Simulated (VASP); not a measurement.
# ZrSe2 in VASP: single point with PBE

Aim: the single point of ZrSe2 with PBE.

Program: VASP 6.6.1. These are calculated values, not measurements. Logs are shortened: lines on timing, memory, paths and dates and some standing lists are left out, and cuts for length are marked.

## (1) The cell of the first run

The cell holds a slab with vacuum, 3 atoms: a = 3.817 Å, b = 3.817 Å, c = 26.560 Å, α = 90.00°, β = 90.00°, γ = 120.00°.

## (2) Single point, PBE

INCAR

```
ALGO = Normal ; DIPOL = 0.5 0.5 0.348
EDIFF = 1E-6 ; ENCUT = 400
GGA = PE ; GGA_COMPAT = False
IDIPOL = 3 ; ISIF = 2
ISMEAR = 0 ; LASPH = True
LCHARG = False ; LDIPOL = True
LREAL = False ; LWAVE = False
NBANDS = 19 ; NELM = 120
NELMDL = -8 ; PREC = Accurate
SIGMA = 0.04
```

KPOINTS

```
k-points
0
Gamma
  12 12 1
```

POSCAR

```
ZrSe2
1.0
    3.8169908130      0.0000000000      0.0000000000
   -1.9084954065      3.3056110100      0.0000000000
    0.0000000000      0.0000000000     26.5600000000
Se Zr
2 1
Direct
    0.3333333333      0.6666666667      0.2890507827
    0.6666666667      0.3333333333      0.4068600642
    0.0000000000      0.0000000000      0.3479826583
```

Potentials or basis: VASP PAW PBE potentials, release 64 (Se, Zr_sv).

Started as:

```console
cat potpaw_PBE.64/Se/POTCAR potpaw_PBE.64/Zr_sv/POTCAR > POTCAR
mpirun -np 1 vasp_std > vasp.out
```

OUTCAR:

```text
EDIFF = 1E-6
   ENCUT = 400
   GGA = PE
   ISIF = 2
   ISMEAR = 0
   LASPH = True
   LREAL = False
   NELM = 120
   NELMDL = -8
   PREC = Accurate

 ion  position               nearest neighbor table
   1  0.333  0.667  0.289-   3 2.70   3 2.70   3 2.70
   2  0.667  0.333  0.407-   3 2.70   3 2.70   3 2.70
   3  0.000  0.000  0.348-   2 2.70   2 2.70   2 2.70   1 2.70   1 2.70   1 2.70

  LATTYP: Found a hexagonal cell.
 ALAT       =     3.8169908130
 C/A-ratio  =     6.9583609972

  Lattice vectors:

 A1 = (   3.8169908130,   0.0000000000,   0.0000000000)
 A2 = (  -1.9084954065,   3.3056110100,   0.0000000000)
 A3 = (   0.0000000000,   0.0000000000,  26.5600000000)

Analysis of symmetry for initial positions (statically):
=====================================================================
 Subroutine PRICEL returns:
 Original cell was already a primitive cell.

 Routine SETGRP: Setting up the symmetry group for a
 hexagonal supercell.

 Subroutine GETGRP returns: Found  6 space group operations
 (whereof  6 operations were pure point group operations)
 out of a pool of 24 trial point group operations.

The static configuration has the point symmetry C_3v.

Analysis of symmetry for dynamics (positions and initial velocities):
=====================================================================
 Subroutine PRICEL returns:
 Original cell was already a primitive cell.

 Routine SETGRP: Setting up the symmetry group for a
 hexagonal supercell.

 Subroutine GETGRP returns: Found  6 space group operations
 (whereof  6 operations were pure point group operations)
 out of a pool of 24 trial point group operations.

The dynamic configuration has the point symmetry C_3v.

 Subroutine INISYM returns: Found  6 space group operations
 (whereof  6 operations are pure point group operations),
 and found     1 'primitive' translations

----------------------------------------------------------------------------------------

                                     Primitive cell

  volume of cell :     335.1205

  direct lattice vectors                    reciprocal lattice vectors
     3.816990813  0.000000000  0.000000000     0.261986483  0.151257967  0.000000000
    -1.908495406  3.305611010  0.000000000     0.000000000  0.302515933  0.000000000
     0.000000000  0.000000000 26.560000000     0.000000000  0.000000000  0.037650602

  length of vectors
     3.816990813  3.816990813 26.560000000     0.302515933  0.302515933  0.037650602

  position of ions in fractional coordinates (direct lattice)
     0.333333333  0.666666667  0.289050783
     0.666666667  0.333333333  0.406860064
     0.000000000  0.000000000  0.347982658

  ion indices of the primitive-cell ions
   primitive index   ion index
                 1           1
                 2           2
                 3           3

----------------------------------------------------------------------------------------

 KPOINTS: k-points

Automatic generation of k-mesh.
 Grid dimensions read from file:
 generate k-points for:   12   12    1

 Generating k-lattice:

  Cartesian coordinates                     Fractional coordinates (reciprocal lattice)
     0.021832207  0.012604831  0.000000000     0.083333333 -0.000000000  0.000000000
     0.000000000  0.025209661  0.000000000     0.000000000  0.083333333  0.000000000
     0.000000000  0.000000000  0.037650602     0.000000000  0.000000000  1.000000000

  Length of vectors
     0.025209661  0.025209661  0.037650602

  Shift w.r.t. Gamma in fractional coordinates (k-lattice)
     0.000000000  0.000000000  0.000000000

 Subroutine IBZKPT returns following result:
 ===========================================

 Found     19 irreducible k-points:

 Following reciprocal coordinates:
            Coordinates               Weight
  0.000000  0.000000  0.000000      1.000000
  0.083333  0.000000  0.000000      6.000000
  0.166667  0.000000  0.000000      6.000000
  0.250000  0.000000  0.000000      6.000000
  0.333333 -0.000000  0.000000      6.000000
  0.416667  0.000000  0.000000      6.000000
[... 11 lines left out ...]
  0.333333  0.250000  0.000000     12.000000
  0.333333  0.333333  0.000000      2.000000
   k-points           NKPTS =     19   k-points in BZ     NKDIM =     19   number of bands    NBANDS=     19
   number of dos      NEDOS =    301   number of ions     NIONS =      3
   total plane-waves  NPLWV = 141120
   dimension x,y,z NGX =    28 NGY =   28 NGZ =  180
   dimension x,y,z NGXF=    56 NGYF=   56 NGZF=  360
   ions per type =               2   1
   NGX,Y,Z   is equivalent  to a cutoff of  12.20, 12.20, 11.27 a.u.
   NGXF,Y,Z  is equivalent  to a cutoff of  24.39, 24.39, 22.53 a.u.
 SYSTEM =  unknown system
   PREC   = accura    normal or accurate (medium, high low for compatibility)
   ISTART =      0    job   : 0-new  1-cont  2-samecut
   ICHARG =      2    charge: 1-file 2-atom 10-const
   ISPIN  =      1    spin polarized calculation?
   LNONCOLLINEAR =      F non collinear calculations
   LSORBIT =      F    spin-orbit coupling
   LASPH  =      T    aspherical Exc in radial PAW
   ENCUT  =  400.0 eV  29.40 Ry    5.42 a.u.   6.22  6.22 43.31*2*pi/ulx,y,z
   NELM   =    120;   NELMIN=  2; NELMDL= -8     # of ELM steps
   EDIFF  = 0.1E-05   stopping-criterion for ELM
   LREAL  =      F    real-space projection
   EDIFFG = 0.1E-04   stopping-criterion for IOM
   NSW    =      0    number of steps for IOM
   IBRION =     -1    ionic relax: 0-MD 1-quasi-New 2-CG
   NFREE  =      0    steps in history (QN), initial steepest desc. (CG)
   ISIF   =      2    stress and relaxation
   ISYM   =      2    0-nonsym 1-usesym 2-fastsym
   POTIM  = 0.5000    time-step for ionic-motion
   TEBEG  =    0.0;   TEEND  =   0.0 temperature during run
   PSTRESS=    0.0 pullay stress
   NELECT =      24.0000    total number of electrons
   NUPDOWN=      -1.0000    fix difference up-down
   EMIN   =  10.00;   EMAX   =-10.00  energy-range for DOS
   EFERMI =   0.00;   METHOD = LEGACY
   ISMEAR =     0;   SIGMA  =   0.04  broadening in eV -4-tet -1-fermi 0-gaus
   EFERMI_NEDOS =   21; number of points for ismear=-14 and -15
   IALGO  =     38    algorithm
   IMIX   =      4    mixing-type and parameters
     AMIX     =   0.40;   BMIX     =  1.00
     AMIX_MAG =   1.60;   BMIX_MAG =  1.00
  volume/ion in A,a.u.               =     111.71       753.83
  Fermi-wavevector in a.u.,A,eV,Ry     =   0.679848  1.284726  6.288515  0.462193
  Thomas-Fermi vector in A             =   1.758165
   LORBIT       =      0    0 simple, 1 ext, 2 COOP (PROOUT), +10 PAW based schemes
   GGA     = PE    functional components
   LHFCALC =     F    Hartree Fock is set to
   AEXX    =    0.0000 exact exchange contribution
   IVDW    =     0    specifies the selected vdW correction
   LEPSILON=     F    determine dielectric tensor
   LRPA    =     F    only Hartree local field effects (RPA)
 non-spin polarized calculation
 Gauss-broadening in eV      SIGMA  =   0.04
  energy-cutoff  :      400.00
  volume of cell :      335.12
 maximum number of plane-waves:      6135
 NGX is ok and might be reduce to    28
   NGX = 13   NGY = 13   NGZ = 87

 number of electron      24.0000001 magnetization

 dipolmoment           0.000000      0.000000     -0.000240 electrons x Angstroem

 Free energy of the ion-electron system (eV)
  ---------------------------------------------------
  ext. energy  EPLUGINS =         0.00000000
  ---------------------------------------------------
  free energy    TOTEN  =       -19.59187234 eV

  energy without entropy =      -19.59187234  energy(sigma->0) =      -19.59187234

 E-fermi :  -3.1366     XC(G=0):  -2.5731

 val. band max:       -3.4079433990   @ k =   0.0000   0.0000   0.0000
 cond. band min:      -2.8251532695   @ k =   0.5000   0.0000   0.0000
 fundamental gap:      0.5827901295
 Fermi energy:        -3.1365901109

 k-point     1 :       0.0000    0.0000    0.0000
  band No.  band energies     occupation
      1     -52.8480      2.00000
      2     -30.8821      2.00000
      3     -30.7785      2.00000
      4     -30.7785      2.00000
      5     -16.2654      2.00000
      6     -15.3716      2.00000
[... 11 lines left out ...]
     18       1.1501      0.00000
     19       1.9031      0.00000

 k-point     2 :       0.0833    0.0000    0.0000
  band No.  band energies     occupation
      1     -52.8472      2.00000
      2     -30.8795      2.00000
      3     -30.7900      2.00000
      4     -30.7810      2.00000
      5     -16.2062      2.00000
      6     -15.3709      2.00000
[... 11 lines left out ...]
     18       1.3947      0.00000
     19       2.0307      0.00000

 k-point     3 :       0.1667    0.0000    0.0000
  band No.  band energies     occupation
      1     -52.8452      2.00000
      2     -30.8723      2.00000
      3     -30.8213      2.00000
      4     -30.7877      2.00000
      5     -16.0409      2.00000
      6     -15.3682      2.00000
[... 11 lines left out ...]
     18       1.9562      0.00000
     19       2.3609      0.00000

 k-point     4 :       0.2500    0.0000    0.0000
  band No.  band energies     occupation
      1     -52.8425      2.00000
      2     -30.8671      2.00000
      3     -30.8589      2.00000
      4     -30.7969      2.00000
      5     -15.8092      2.00000
      6     -15.3579      2.00000
[... 297 lines left out ...]
     18       3.7117      0.00000
     19       3.7949      0.00000

 k-point    18 :       0.3333    0.2500    0.0000
  band No.  band energies     occupation
      1     -52.8360      2.00000
      2     -30.9161      2.00000
      3     -30.8665      2.00000
      4     -30.8384      2.00000
      5     -15.3091      2.00000
      6     -15.2177      2.00000
[... 11 lines left out ...]
     18       3.7934      0.00000
     19       3.9369      0.00000

 k-point    19 :       0.3333    0.3333    0.0000
  band No.  band energies     occupation
      1     -52.8356      2.00000
      2     -30.8947      2.00000
      3     -30.8946      2.00000
      4     -30.8372      2.00000
      5     -15.2466      2.00000
      6     -15.2424      2.00000
[... 11 lines left out ...]
     18       3.9837      0.00000
     19       4.4810      0.00000

------------------------ aborting loop because EDIFF is reached ----------------------------------------

 vacuum level on the upper side and lower side of the slab       (xc-potential included)        -0.011        -0.007

  FORCE on cell =-STRESS in cart. coord.  units (eV):
  Direction    XX          YY          ZZ          XY          YZ          ZX
  --------------------------------------------------------------------------------------
  -------------------------------------------------------------------------------------
  Total       -0.1107287     -0.1107287      0.2999257      0.0000000     -0.0000000      0.0000000
  in kB       -0.5293829     -0.5293829      1.4339150      0.0000000     -0.0000000      0.0000000
  external PRESSURE =       0.1250497 kB  Pullay stress =       0.0000000 kB

 VOLUME and BASIS-vectors are now :
 -----------------------------------------------------------------------------
  energy-cutoff  :      400.00
  volume of cell :      335.12
      direct lattice vectors                 reciprocal lattice vectors
     3.816990813  0.000000000  0.000000000     0.261986483  0.151257967  0.000000000
    -1.908495406  3.305611010  0.000000000     0.000000000  0.302515933  0.000000000
     0.000000000  0.000000000 26.560000000     0.000000000  0.000000000  0.037650602

 POSITION                                       TOTAL-FORCE (eV/Angst)
 -----------------------------------------------------------------------------------
     -0.00000      2.20374      7.67719        -0.000000     -0.000000     -0.105116
      1.90850      1.10187     10.80620         0.000000      0.000000      0.114526
      0.00000      0.00000      9.24242         0.000000      0.000000     -0.009410
 -----------------------------------------------------------------------------------
    total drift:                                0.000000     -0.000000     -0.000125

  FREE ENERGIE OF THE ION-ELECTRON SYSTEM (eV)
  ---------------------------------------------------
  free  energy   TOTEN  =       -19.5918723432 eV

  energy  without entropy=      -19.5918723432  energy(sigma->0) =      -19.59187234

 vacuum level on the upper side and lower side of the slab         2.249         2.253
```

Run time: 5.7 min. Hardware: 1 thread of Intel Xeon 8481C, shared host; peak memory 0.38 GiB.

Results:

```
Free energy            : -19.5919 eV
Largest force          : 0.115 eV/Å
Band gap on the k mesh : 0.58 eV (least direct gap 1.14 eV)
```

Forces in eV/Å, atoms in the order of the input:
```
Se   0.000  0.000 -0.105
Se   0.000  0.000  0.115
Zr   0.000  0.000 -0.009
```

Levels at points of the mesh, in eV from the valence-band top:
| k point | band 10 | band 11 | band 12 | band 13 | band 14 | band 15 |
| --- | --- | --- | --- | --- | --- | --- |
| (0.00, 0.00, 0.00) | -1.03 | 0.00 | 0.00 | 1.14 | 1.14 | 1.80 |
| (0.50, 0.00, 0.00) | -2.41 | -1.42 | -1.05 | 0.58 | 2.57 | 2.90 |

Caveat: semilocal functionals underestimate gaps, and a narrow one can read as zero.
